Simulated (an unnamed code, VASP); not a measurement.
Two plane-wave programs on BIr3Pd

Contents of INCAR:

```
PREC = Accurate ; ENCUT = 600
EDIFF = 1E-7 ; ISMEAR = 0
SIGMA = 0.1 ; LREAL = False
LASPH = True ; NELM = 100
ALGO = Fast ; ISIF = 3
LWAVE = False ; LCHARG = False
GGA = PE ; IBRION = 2
NSW = 90 ; EDIFFG = -0.04
```

File KPOINTS:

```
Automatic mesh
0
Gamma
  6 6 4
```

The input POSCAR:

```
BIr3Pd
1.0
    4.0136251100      0.0000000000      0.0000000000
   -2.0068125600      3.4759013100      0.0000000000
    0.0000000000      0.0000000000      5.1400424400
B Pd Ir
1 1 3
Direct
    0.0000000000      0.0000000000      0.5000000000
    0.0000000000      0.0000000000      0.0000000000
    0.5000000000      0.0000000000      0.5000000000
    0.0000000000      0.5000000000      0.5000000000
    0.5000000000      0.5000000000      0.5000000000
```

Input for the unnamed code:

```yaml
crystal:
  lattice:
    - [4.01362511, 0.0, 0.0]
    - [-2.00681256, 3.47590131, 0.0]
    - [0.0, 0.0, 5.14004244]
  atoms:
    - { symbol: B, position: [0.0, 0.0, 0.5] }
    - { symbol: Pd, position: [0.0, 0.0, 0.0] }
    - { symbol: Ir, position: [0.5, 0.0, 0.5] }
    - { symbol: Ir, position: [0.0, 0.5, 0.5] }
    - { symbol: Ir, position: [0.5, 0.5, 0.5] }
basis:
  ecutwfc: 420
kpoints:
  mp_grid: { grid: [6, 6, 4] }
hamiltonian:
  xc: pbe
scf:
  occupations: { method: gaussian, width: 0.1 }
  lower_state_search: "off"
output:
  forces: true
  stress: true
  eigenvalues: true
relax:
  adjacent_minimum: "off"
  f_tol: 0.04
  max_steps: 70
  cell: { stress_tol: 0.4 }
```

Alike in both runs: task relaxation of cell and atoms; functional PBE; k mesh 6 × 6 × 4; occupations gaussian, width 0.1 eV; no spin polarisation.

|  | VASP | unnamed code |
| --- | --- | --- |
| version | VASP 6.6.1 | unnamed code |
| potentials or method | VASP PAW PBE potentials, release 64 (B, Pd, Ir), cutoff 600 eV | scalar-relativistic, plane waves, PAW |
| valence electrons in the cell | 40 | 72 |

|  | VASP | unnamed code | unnamed code less VASP |
| --- | --- | --- | --- |
| gap on the k mesh at the Fermi level, each at its own relaxed structure (eV) | none | none | - |
| relaxed volume (Å³/atom) | 17.33 | 17.30 | -0.028 |
| relaxed cell length with the largest relative difference (Å) | 4.940 | 4.937 | -0.0034 |

A gap of «none» marks a metal or a gap that the smearing closes. VASP's potentials hold 40 valence electrons a cell and the unnamed code's 72, so a difference there can come from the potentials and not from the codes.

Spin-orbit coupling is off throughout. Noted on VASP's run: the volume moved by over 15 %.

Cost of the runs:

|  | unnamed code | VASP |
| --- | --- | --- |
| wall time | 38 s | not given |
| run on | 1 thread | 1 core |
| processor | AMD EPYC 7R43 (Zen 3) | AMD EPYC 9R45 (Zen 5) |
| launch command | `dft run input.yaml --threads 1 --pin off --max-ram 2560MiB --backend cpu --events-out ev --progress --plain --runs-dir out` | `mpirun -np 1 vasp_std > vasp.out` |

Each run was timed once on a shared host, so it is rough. The unnamed code's time covers its whole relaxation, of 13 steps. The unnamed code was a development build. These times show the scale of the cost.
